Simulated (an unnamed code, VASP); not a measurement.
Two plane-wave programs on CdF2

The input POSCAR:

```
CdF2
1.0
    0.0000000000      2.6940984906      2.6940984906
    2.6940984906      0.0000000000      2.6940984906
    2.6940984906      2.6940984906      0.0000000000
Cd F
1 2
Direct
    0.0000000000      0.0000000000      0.0000000000
    0.2500000000      0.2500000000      0.2500000000
    0.7500000000      0.7500000000      0.7500000000
```

INCAR.step1

```
PREC = Accurate
ENCUT = 770
ISMEAR = 0
SIGMA = 0.05
LREAL = False
LASPH = True
NELM = 200
ISPIN = 2
MAGMOM = 1 1 1
NBANDS = 28
GGA = PE
ALGO = Normal
EDIFF = 1E-5
LWAVE = True
LCHARG = False
GGA_COMPAT = False
```

INCAR.step2

```
PREC = Accurate
ENCUT = 770
EDIFF = 1E-6
ISMEAR = 0
SIGMA = 0.05
LREAL = False
LASPH = True
NELM = 200
ALGO = Normal
ISIF = 2
LWAVE = False
LCHARG = False
ISPIN = 2
MAGMOM = 1 1 1
LORBIT = 11
METAGGA = R2SCAN
LMIXTAU = True
NBANDS = 28
ISTART = 1
GGA_COMPAT = False
```

KPOINTS

```
Automatic mesh
0
Gamma
  8 8 8
```

Input for the unnamed code:

```yaml
crystal:
  lattice:
    - [0.0, 2.6940984906, 2.6940984906]
    - [2.6940984906, 0.0, 2.6940984906]
    - [2.6940984906, 2.6940984906, 0.0]
  atoms:
    - { symbol: Cd, position: [0.0, 0.0, 0.0], spin: 1.0 }
    - { symbol: F, position: [0.25, 0.25, 0.25], spin: 1.0 }
    - { symbol: F, position: [0.75, 0.75, 0.75], spin: 1.0 }
basis:
  ecutwfc: 500
  ecutrho_ratio: 4
kpoints:
  mp_grid: { grid: [8, 8, 8] }
hamiltonian:
  xc: r2scan
scf:
  occupations: { method: gaussian, width: 0.05 }
  initial_density: { chi_scale: 0.1 }
output:
  forces: true
  stress: true
  write_density: true
  write_potential: true
  elf: true
  volumetric_format: npy
magnetization:
  spin_polarized: true
```

Alike in both runs: task single point; functional r2SCAN; k mesh 8 × 8 × 8; occupations gaussian, width 0.05 eV; collinear spin.

|  | VASP | unnamed code |
| --- | --- | --- |
| version | VASP 6.6.1 | unnamed code |
| potentials or method | VASP PAW PBE potentials, release 64 (Cd_sv_GW, F) | scalar-relativistic, plane waves, PAW |
| plane-wave cutoff (eV) | 770 | 500 |
| valence electrons in the cell | 34 | 34 |

```tsv
	VASP	unnamed code	unnamed code less VASP
gap on the k mesh at the Fermi level (eV)	3.79	3.79	+0.006
pressure (GPa)	-0.4	0.0	+0.41
net moment per atom (μB)	0.00	0.00	0.000
```

VASP's potentials were made for PBE, not for r2SCAN. The unnamed code's warnings: seeded moment not kept, stability check not made.

Time and hardware:

- unnamed code: 2.7 s of wall time on 4 threads of an Intel Xeon 6975P-C (Granite Rapids), started by `dft run input.yaml --threads 4 --pin off --max-ram 7168MiB --backend cpu --events-out ev --progress --plain --runs-dir out`.

Each time is that of a single run on a host shared with other jobs, which can slow it. A run may also have computed things that aren't shown. The unnamed code was a development build.
